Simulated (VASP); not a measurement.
# Se (P3_121) in VASP: notebook

The runs below take Se through single point, with PBEsol+D3(BJ).

Program: VASP 6.6.1. These are calculated values, not measurements. Logs are shortened: lines on timing, memory, paths and dates and some standing lists are left out, and cuts for length are marked.

## (1) The cell of the first run

It takes space group P3_121 (No. 152, trigonal). Conventional cell: a = 3.665 Å, b = 3.665 Å, c = 5.469 Å, α = 90.00°, β = 90.00°, γ = 120.00°. Within 3.3 Å of Se (site symmetry 2) lie 6 Se at 2.46 to 3.00 Å.

## (2) Single point, PBEsol+D3(BJ) (21.21 Å³/atom)

INCAR reads:

```
SYSTEM = Se
  PREC = Accurate
  ENCUT = 520
  EDIFF = 1E-6
  ISMEAR = 0
  SIGMA = 0.03
  LREAL = .FALSE.
  LASPH = .TRUE.
  NELM = 100
  ALGO = Normal
  ISIF = 2
  LWAVE = .FALSE.
  LCHARG = .TRUE.
  GGA = PS
  IVDW = 12
  LELF = .TRUE.
  LVHAR = .TRUE.
  NBANDS = 16
```

KPOINTS reads:

```
Automatic mesh
0
G
  12 12 8
  0 0 0
```

POSCAR reads:

```
Se
1.0
    3.6648616707      0.0000000000      0.0000000000
   -1.8324308353      3.1738633082      0.0000000000
    0.0000000000      0.0000000000      5.4690730711
Se
3
Direct
    0.2610773134      0.0000000000      0.3333333333
    0.0000000000      0.2610773134      0.6666666667
    0.7389226866      0.7389226866      0.0000000000
```

Potentials or basis: VASP PAW PBE potentials, release 64 (Se).

Launch:

```sh
> cat potpaw_PBE.64/Se/POTCAR > POTCAR
> mpirun -np 1 vasp_std > vasp.out
```

OUTCAR:

```text
SYSTEM = Se
   PREC = Accurate
   ENCUT = 520
   EDIFF = 1E-6
   ISMEAR = 0
   LREAL = .FALSE.
   LASPH = .TRUE.
   NELM = 100
   ISIF = 2
   GGA = PS
   IVDW = 12
 IVDW          = 12

 ion  position               nearest neighbor table
   1  0.261  0.000  0.333-   3 2.46   2 2.46
   2  0.000  0.261  0.667-   3 2.46   1 2.46
   3  0.739  0.739  0.000-   2 2.46   1 2.46

  LATTYP: Found a hexagonal cell.
 ALAT       =     3.6648616707
 C/A-ratio  =     1.4923000000

  Lattice vectors:

 A1 = (   3.6648616707,   0.0000000000,   0.0000000000)
 A2 = (  -1.8324308353,   3.1738633082,   0.0000000000)
 A3 = (   0.0000000000,   0.0000000000,   5.4690730711)

Analysis of symmetry for initial positions (statically):
=====================================================================
 Subroutine PRICEL returns:
 Original cell was already a primitive cell.

 Routine SETGRP: Setting up the symmetry group for a
 hexagonal supercell.

 Subroutine GETGRP returns: Found  6 space group operations
 (whereof  2 operations were pure point group operations)
 out of a pool of 24 trial point group operations.

The static configuration has the point symmetry C_2 .
 The point group associated with its full space group is D_3 .

Analysis of symmetry for dynamics (positions and initial velocities):
=====================================================================
 Subroutine PRICEL returns:
 Original cell was already a primitive cell.

 Routine SETGRP: Setting up the symmetry group for a
 hexagonal supercell.

 Subroutine GETGRP returns: Found  6 space group operations
 (whereof  2 operations were pure point group operations)
 out of a pool of 24 trial point group operations.

The dynamic configuration has the point symmetry C_2 .
 The point group associated with its full space group is D_3 .

 Subroutine INISYM returns: Found  6 space group operations
 (whereof  2 operations are pure point group operations),
 and found     1 'primitive' translations

----------------------------------------------------------------------------------------

                                     Primitive cell

  volume of cell :      63.6150

  direct lattice vectors                    reciprocal lattice vectors
     3.664861671  0.000000000  0.000000000     0.272861595  0.157536715  0.000000000
    -1.832430835  3.173863308  0.000000000     0.000000000  0.315073430  0.000000000
     0.000000000  0.000000000  5.469073071     0.000000000  0.000000000  0.182846341

  length of vectors
     3.664861671  3.664861671  5.469073071     0.315073430  0.315073430  0.182846341

  position of ions in fractional coordinates (direct lattice)
     0.261077313  0.000000000  0.333333333
     1.000000000  0.261077313  0.666666667
     0.738922687  0.738922687  0.000000000

  ion indices of the primitive-cell ions
   primitive index   ion index
                 1           1
                 2           2
                 3           3

----------------------------------------------------------------------------------------

 KPOINTS: Automatic mesh

Automatic generation of k-mesh.
 Grid dimensions read from file:
 generate k-points for:   12   12    8

 Generating k-lattice:

  Cartesian coordinates                     Fractional coordinates (reciprocal lattice)
     0.022738466  0.013128060  0.000000000     0.083333333  0.000000000  0.000000000
     0.000000000  0.026256119  0.000000000     0.000000000  0.083333333  0.000000000
     0.000000000  0.000000000  0.022855793     0.000000000  0.000000000  0.125000000

  Length of vectors
     0.026256119  0.026256119  0.022855793

  Shift w.r.t. Gamma in fractional coordinates (k-lattice)
     0.000000000  0.000000000  0.000000000

 Subroutine IBZKPT returns following result:
 ===========================================

 Found    131 irreducible k-points:

 Following reciprocal coordinates:
            Coordinates               Weight
  0.000000  0.000000  0.000000      1.000000
  0.083333 -0.000000  0.000000      6.000000
  0.166667 -0.000000  0.000000      6.000000
  0.250000  0.000000  0.000000      6.000000
  0.333333  0.000000  0.000000      6.000000
  0.416667 -0.000000  0.000000      6.000000
[... 16 lines left out ...]
  0.166667 -0.000000  0.125000      6.000000
  0.000000  0.166667  0.125000      6.000000
 [... further k-points ...]
   k-points           NKPTS =    131   k-points in BZ     NKDIM =    131   number of bands    NBANDS=     16
   number of dos      NEDOS =    301   number of ions     NIONS =      3
   total plane-waves  NPLWV =  32928
   dimension x,y,z NGX =    28 NGY =   28 NGZ =   42
   dimension x,y,z NGXF=    56 NGYF=   56 NGZF=   84
   ions per type =               3
   NGX,Y,Z   is equivalent  to a cutoff of  12.70, 12.70, 12.77 a.u.
   NGXF,Y,Z  is equivalent  to a cutoff of  25.40, 25.40, 25.53 a.u.
 SYSTEM =  Se
   PREC   = accura    normal or accurate (medium, high low for compatibility)
   ISTART =      0    job   : 0-new  1-cont  2-samecut
   ICHARG =      2    charge: 1-file 2-atom 10-const
   ISPIN  =      1    spin polarized calculation?
   LNONCOLLINEAR =      F non collinear calculations
   LSORBIT =      F    spin-orbit coupling
   LASPH  =      T    aspherical Exc in radial PAW
   ENCUT  =  520.0 eV  38.22 Ry    6.18 a.u.   6.81  6.81 10.17*2*pi/ulx,y,z
   NELM   =    100;   NELMIN=  2; NELMDL= -5     # of ELM steps
   EDIFF  = 0.1E-05   stopping-criterion for ELM
   LREAL  =      F    real-space projection
[... 7 lines left out ...]
   TEBEG  =    0.0;   TEEND  =   0.0 temperature during run
   PSTRESS=    0.0 pullay stress
   NELECT =      18.0000    total number of electrons
   NUPDOWN=      -1.0000    fix difference up-down
   EMIN   =  10.00;   EMAX   =-10.00  energy-range for DOS
   EFERMI =   0.00;   METHOD = LEGACY
   ISMEAR =     0;   SIGMA  =   0.03  broadening in eV -4-tet -1-fermi 0-gaus
   EFERMI_NEDOS =   21; number of points for ismear=-14 and -15
   IALGO  =     38    algorithm
   IMIX   =      4    mixing-type and parameters
     AMIX     =   0.40;   BMIX     =  1.00
     AMIX_MAG =   1.60;   BMIX_MAG =  1.00
  volume/ion in A,a.u.               =      21.21       143.10
  Fermi-wavevector in a.u.,A,eV,Ry     =   1.074762  2.031007 15.716285  1.155114
  Thomas-Fermi vector in A             =   2.210600
   LORBIT       =      0    0 simple, 1 ext, 2 COOP (PROOUT), +10 PAW based schemes
   GGA     = PS    functional components
   LHFCALC =     F    Hartree Fock is set to
   AEXX    =    0.0000 exact exchange contribution
   IVDW    =    12    specifies the selected vdW correction
   LEPSILON=     F    determine dielectric tensor
   LRPA    =     F    only Hartree local field effects (RPA)
 non-spin polarized calculation
 Gauss-broadening in eV      SIGMA  =   0.03
  energy-cutoff  :      520.00
  volume of cell :       63.62
 maximum number of plane-waves:      1734
   NGX = 13   NGY = 13   NGZ = 21

 number of electron      18.0000001 magnetization

 Free energy of the ion-electron system (eV)
  ---------------------------------------------------
  ext. energy  EPLUGINS =         0.00000000
  ---------------------------------------------------
  free energy    TOTEN  =       -11.36168811 eV

  energy without entropy =      -11.36162932  energy(sigma->0) =      -11.36165871

 E-fermi :   5.0296     XC(G=0): -10.3456

 val. band max:        5.0295503630   @ k =   0.3333   0.3333   0.5000
 cond. band min:       5.3769861039   @ k =   0.5000   0.0000   0.5000
 fundamental gap:      0.3474357409
 Fermi energy:         5.0295520728

 k-point     1 :       0.0000    0.0000    0.0000
  band No.  band energies     occupation
      1     -11.5600      2.00000
      2      -7.4826      2.00000
      3      -7.4826      2.00000
      4       2.1259      2.00000
      5       2.2203      2.00000
      6       2.2203      2.00000
[... 8 lines left out ...]
     15      12.9595      0.00000
     16      13.4428      0.00000

 k-point     2 :       0.0833   -0.0000    0.0000
  band No.  band energies     occupation
      1     -11.4880      2.00000
      2      -7.4672      2.00000
      3      -7.4423      2.00000
      4       1.3312      2.00000
      5       1.8221      2.00000
      6       2.2510      2.00000
[... 8 lines left out ...]
     15      13.1450      0.00000
     16      13.3905      0.00000

 k-point     3 :       0.1667   -0.0000    0.0000
  band No.  band energies     occupation
      1     -11.2766      2.00000
      2      -7.4439      2.00000
      3      -7.3272      2.00000
      4       0.2631      2.00000
      5       1.1425      2.00000
      6       1.9292      2.00000
[... 8 lines left out ...]
     15      13.3832      0.00000
     16      13.4982      0.00000

 k-point     4 :       0.2500    0.0000    0.0000
  band No.  band energies     occupation
      1     -10.9423      2.00000
      2      -7.4759      2.00000
      3      -7.1560      2.00000
      4      -0.6110      2.00000
      5       0.4596      2.00000
      6       1.5246      2.00000
[... 8 lines left out ...]
     15      13.8628      0.00000
     16      14.0528      0.00000

 k-point     5 :       0.3333    0.0000    0.0000
  band No.  band energies     occupation
      1     -10.5230      2.00000
      2      -7.6324      2.00000
      3      -6.9659      2.00000
      4      -1.1246      2.00000
      5      -0.1072      2.00000
      6       1.1342      2.00000
[... 8 lines left out ...]
     15      14.4478      0.00000
     16      15.1484      0.00000

 k-point     6 :       0.4167   -0.0000    0.0000
  band No.  band energies     occupation
      1     -10.1097      2.00000
      2      -7.8926      2.00000
      3      -6.8121      2.00000
      4      -1.2726      2.00000
      5      -0.4445      2.00000
      6       0.6775      2.00000
[... 8 lines left out ...]
     15      15.3085      0.00000
     16      15.7988      0.00000

 k-point     7 :       0.5000    0.0000    0.0000
  band No.  band energies     occupation
      1      -9.9114      2.00000
      2      -8.0454      2.00000
      3      -6.7520      2.00000
      4      -1.2681      2.00000
      5      -0.5065      2.00000
      6       0.3490      2.00000
[... 8 lines left out ...]
     15      15.5798      0.00000
     16      15.6806      0.00000

 k-point     8 :       0.0833    0.0833    0.0000
  band No.  band energies     occupation
      1     -11.3462      2.00000
      2      -7.4422      2.00000
      3      -7.3702      2.00000
      4       0.6119      2.00000
      5       1.1349      2.00000
      6       2.2397      2.00000
[... 8 lines left out ...]
     15      13.1258      0.00000
     16      13.6679      0.00000

 k-point     9 :       0.1667    0.0833    0.0000
  band No.  band energies     occupation
      1     -11.0728      2.00000
      2      -7.4322      2.00000
      3      -7.2415      2.00000
      4      -0.2428      2.00000
      5       0.4555      2.00000
      6       1.9340      2.00000
[... 8 lines left out ...]
     15      13.5332      0.00000
     16      14.2148      0.00000
[... 172 lines left out ...]
 k-point    19 :       0.3333    0.3333    0.0000
  band No.  band energies     occupation
      1      -9.6199      2.00000
      2      -7.4964      2.00000
      3      -7.4964      2.00000
      4      -0.6672      2.00000
      5      -0.6672      2.00000
      6       1.0800      2.00000
[... 8 lines left out ...]
     15      13.3062      0.00000
     16      15.9939      0.00000

 k-point    20 :       0.0000    0.0000    0.1250
  band No.  band energies     occupation
      1     -11.4926      2.00000
      2      -8.3847      2.00000
      3      -6.5224      2.00000
      4       1.5182      2.00000
      5       2.1645      2.00000
      6       2.6627      2.00000
[... 8 lines left out ...]
     15      13.1547      0.00000
     16      13.2494      0.00000

 k-point    21 :       0.0833   -0.0000    0.1250
  band No.  band energies     occupation
      1     -11.4211      2.00000
      2      -8.3397      2.00000
      3      -6.5209      2.00000
      4       1.0539      2.00000
      5       1.9874      2.00000
      6       2.3632      2.00000
[... 8 lines left out ...]
     15      12.9154      0.00000
     16      13.2593      0.00000

 k-point    22 :       0.0000    0.0833    0.1250
  band No.  band energies     occupation
      1     -11.4208      2.00000
      2      -8.3441      2.00000
      3      -6.5129      2.00000
      4       1.1838      2.00000
      5       1.5856      2.00000
      6       2.4266      2.00000
[... 8 lines left out ...]
     15      12.9162      0.00000
     16      13.3024      0.00000

 k-point    23 :       0.1667   -0.0000    0.1250
  band No.  band energies     occupation
      1     -11.2121      2.00000
      2      -8.2077      2.00000
      3      -6.5493      2.00000
      4       0.2187      2.00000
      5       1.5260      2.00000
      6       1.9006      2.00000
[... 8 lines left out ...]
     15      12.8172      0.00000
     16      13.2923      0.00000

 k-point    24 :       0.0000    0.1667    0.1250
  band No.  band energies     occupation
      1     -11.2096      2.00000
      2      -8.2437      2.00000
      3      -6.4852      2.00000
      4       0.3783      2.00000
      5       0.6458      2.00000
      6       2.0414      2.00000
[... 8 lines left out ...]
     15      13.0875      0.00000
     16      14.0968      0.00000

 [... further k-points ...]

------------------------ aborting loop because EDIFF is reached ----------------------------------------

 Edisp (eV)   -1.06382

 E8    (eV) :    -0.6710

  FORCE on cell =-STRESS in cart. coord.  units (eV):
  Direction    XX          YY          ZZ          XY          YZ          ZX
  --------------------------------------------------------------------------------------
  -------------------------------------------------------------------------------------
  Total       1.47439     1.47439    -1.03723     0.00000    -0.00000    -0.00000
  in kB      37.13324    37.13324   -26.12318     0.00000    -0.00000    -0.00000
  external pressure =       16.05 kB  Pullay stress =        0.00 kB

 VOLUME and BASIS-vectors are now :
 -----------------------------------------------------------------------------
  energy-cutoff  :      520.00
  volume of cell :       63.62
      direct lattice vectors                 reciprocal lattice vectors
     3.664861671  0.000000000  0.000000000     0.272861595  0.157536715  0.000000000
    -1.832430835  3.173863308  0.000000000     0.000000000  0.315073430  0.000000000
     0.000000000  0.000000000  5.469073071     0.000000000  0.000000000  0.182846341

 POSITION                                       TOTAL-FORCE (eV/Angst)
 -----------------------------------------------------------------------------------
      0.95681      0.00000      1.82302         0.201233     -0.000000      0.000000
     -0.47841      0.82862      3.64605        -0.100616      0.174273      0.000000
      1.35402      2.34524      0.00000        -0.100616     -0.174273      0.000000
 -----------------------------------------------------------------------------------
    total drift:                               -0.000000     -0.000000      0.000000

  FREE ENERGIE OF THE ION-ELECTRON SYSTEM (eV)
  ---------------------------------------------------
  free  energy   TOTEN  =       -12.4255051279 eV

  energy  without entropy=      -12.4254463374  energy(sigma->0) =      -12.42547573
```

It took 54 s on 1 thread of AMD EPYC 9R45 (Zen 5), shared host; peak memory 0.22 GiB.

What came out:

```yaml
Free_energy: -12.4255 eV
Pressure: 1.6 GPa
Largest_force: 0.201 eV/Å
Band_gap_on_the_k_mesh: zero (filled and empty bands touch)
Dispersion_energy_per_atom: -0.355 eV
```

Forces in eV/Å, atoms in the order of the input:
```
Se   0.201  0.000  0.000
Se  -0.101  0.174  0.000
Se  -0.101 -0.174  0.000
```

Stress tensor (GPa, compression positive):
```
 3.71  0.00  0.00
 0.00  3.71  0.00
 0.00  0.00 -2.61
```

Levels at points of the mesh, in eV from the Fermi level:
| k point | band 5 | band 6 | band 7 | band 8 | band 9 | band 10 | band 11 | band 12 | band 13 | band 14 |
| --- | --- | --- | --- | --- | --- | --- | --- | --- | --- | --- |
| (0.00, 0.00, 0.00) | -2.81 | -2.81 | -1.40 | -1.40 | -0.27 | 1.43 | 1.43 | 2.96 | 6.11 | 6.11 |
| (0.50, 0.00, 0.00) | -5.54 | -4.68 | -3.84 | -1.16 | -0.73 | 1.13 | 1.44 | 3.75 | 4.21 | 9.55 |
| (0.00, 0.00, 0.50) | -2.43 | -2.43 | -1.12 | -0.52 | -0.52 | 0.95 | 1.50 | 1.50 | 4.91 | 7.45 |
| (0.50, 0.00, 0.50) | -4.36 | -4.25 | -2.68 | -2.40 | -0.73 | 0.35 | 2.13 | 3.41 | 5.41 | 6.34 |

Caveat: the stress differs along the axes, from -3 to 4 GPa; the PAW data sets were made with another functional, which shifts forces and pressure a little.

## (3) Single point, PBEsol+D3(BJ) (21.20 Å³/atom)

INCAR reads:

```
ALGO     = Normal         # electronic algorithm
EDIFF    = 1E-6           # SCF threshold, eV
ENCUT    = 520            # plane-wave cutoff, eV
GGA      = PS             # functional
ISIF     = 2              # what is computed and relaxed
ISMEAR   = 0              # smearing method
IVDW     = 12             # dispersion correction
LASPH    = T              # aspherical terms in the spheres
LCHARG   = T              # write CHGCAR
LELF     = T              # ELF
LREAL    = F              # projectors in reciprocal space
LVHAR    = T            
LWAVE    = F              # write WAVECAR
NBANDS   = 16             # bands
NELM     = 100            # most SCF steps
PREC     = Accurate       # precision mode
SIGMA    = 0.03           # smearing width, eV
```

KPOINTS reads:

```
k-points
0
Gamma
  12 12 8
```

POSCAR reads:

```
Se
1.0
    3.9716595717      0.0000000000      0.0000000000
   -1.9858297859      3.4395580843      0.0000000000
    0.0000000000      0.0000000000      4.6567708479
Se
3
Direct
    0.2610773134      0.0000000000      0.3333333333
    0.0000000000      0.2610773134      0.6666666667
    0.7389226866      0.7389226866      0.0000000000
```

Potentials or basis: VASP PAW PBE potentials, release 64 (Se).

Launch:

```sh
> cat potpaw_PBE.64/Se/POTCAR > POTCAR
> mpirun -np 1 vasp_std > vasp.out
```

Wall time 50 s (1 thread of AMD EPYC 9R45 (Zen 5), shared host); peak memory 0.23 GiB.

It converged, with:

* Free energy: -12.3206 eV
* Pressure: 8.0 GPa
* Largest force: 0.589 eV/Å
* Band gap on the k mesh: zero (bands 9 and 10 overlap by 0.17 eV)
* Dispersion energy per atom: -0.355 eV

Forces on the atoms (eV/Å):
```
Se   0.589  0.000  0.000
Se  -0.294  0.510  0.000
Se  -0.294 -0.510  0.000
```

Stress tensor (GPa, compression positive):
```
 5.74  0.00  0.00
 0.00  5.74  0.00
 0.00  0.00 12.51
```

Levels at points of the mesh, in eV from the Fermi level:
| k point | band 6 | band 7 | band 8 | band 9 | band 10 | band 11 | band 12 | band 13 |
| --- | --- | --- | --- | --- | --- | --- | --- | --- |
| (0.00, 0.00, 0.00) | -4.23 | -2.98 | -2.98 | -1.55 | 1.26 | 1.33 | 1.33 | 5.78 |
| (0.50, 0.00, 0.00) | -5.17 | -4.47 | -1.94 | -1.44 | 1.05 | 1.05 | 3.16 | 4.64 |
| (0.00, 0.00, 0.50) | -4.28 | -2.30 | -2.30 | -2.03 | -0.15 | -0.15 | 0.27 | 5.23 |
| (0.50, 0.00, 0.50) | -5.33 | -3.66 | -2.92 | 0.03 | 1.65 | 2.70 | 2.77 | 5.72 |

Caveat: the stress differs along the axes, from 6 to 13 GPa; the PAW data sets were made with another functional, which shifts forces and pressure a little.

(Continued in part 2 of 2.)

The gap in the log of VASP goes by the Fermi energy; the results here count the filled bands.